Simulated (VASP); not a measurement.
Write the native input for VASP 6.6.1 that does the following.

```
Task                   : single point
Functional             : PBEsol
Potentials or basis    : VASP PAW PBE potentials, release 64 (Co_sv)
Cutoff                 : 690 eV
k mesh                 : 6 × 6 × 6
Occupations            : fermi-dirac, width 0.1 eV
Spin                   : no spin polarisation
Dipole correction      : no
Further INCAR settings : ALGO = Normal; EDIFF = 1e-06; NBANDS = 78
```

The structure of Co lies in POSCAR:

```
Co
1.0
    4.3348770508      0.0000000000      0.0000000000
    0.0000000000      4.3348770508      0.0000000000
    0.0000000000      0.0000000000      4.3348770508
Co
8
Direct
    0.0000000000      0.0000000000      1.0000000000
    0.5000000000      0.5000000000      0.5000000000
    0.2500000000      1.0000000000      0.5000000000
    0.7500000000      1.0000000000      0.5000000000
    0.5000000000      0.2500000000      1.0000000000
    0.5000000000      0.7500000000      1.0000000000
    1.0000000000      0.5000000000      0.2500000000
    1.0000000000      0.5000000000      0.7500000000
```

One way to write it, as run:

INCAR

```
SYSTEM = Co
ALGO     = Normal         ! electronic algorithm
EDIFF    = 1E-6           ! SCF threshold, eV
ENCUT    = 690            ! plane-wave cutoff, eV
GGA      = PS             ! functional
GGA_COMPAT= .FALSE.      
ISIF     = 2              ! what is computed and relaxed
ISMEAR   = -1             ! smearing method
LASPH    = .TRUE.         ! aspherical terms in the spheres
LCHARG   = .FALSE.        ! write CHGCAR
LREAL    = .FALSE.        ! projectors in reciprocal space
LWAVE    = .FALSE.        ! write WAVECAR
NBANDS   = 78             ! bands
NELM     = 120            ! most SCF steps
PREC     = Accurate       ! precision mode
SIGMA    = 0.1            ! smearing width, eV
```

KPOINTS

```
k-points
0
G
  6 6 6
  0 0 0
```

Potentials or basis: VASP PAW PBE potentials, release 64 (Co_sv).

Launch:

```console
$ cat potpaw_PBE.64/Co_sv/POTCAR > POTCAR
$ mpirun -np 1 vasp_std > vasp.out
```

It gave:

* Pressure: -1.3 GPa
* Band gap on the k mesh: zero (bands 68 and 69 overlap by 0.24 eV)

Caveat: the PAW data sets were made with another functional, which shifts forces and pressure a little; the run has no spin polarisation.

Wall time 2.2 min on 1 thread of Intel(R) Xeon(R) 6975P-C (Granite Rapids), on a shared host, peak memory 0.31 GiB.
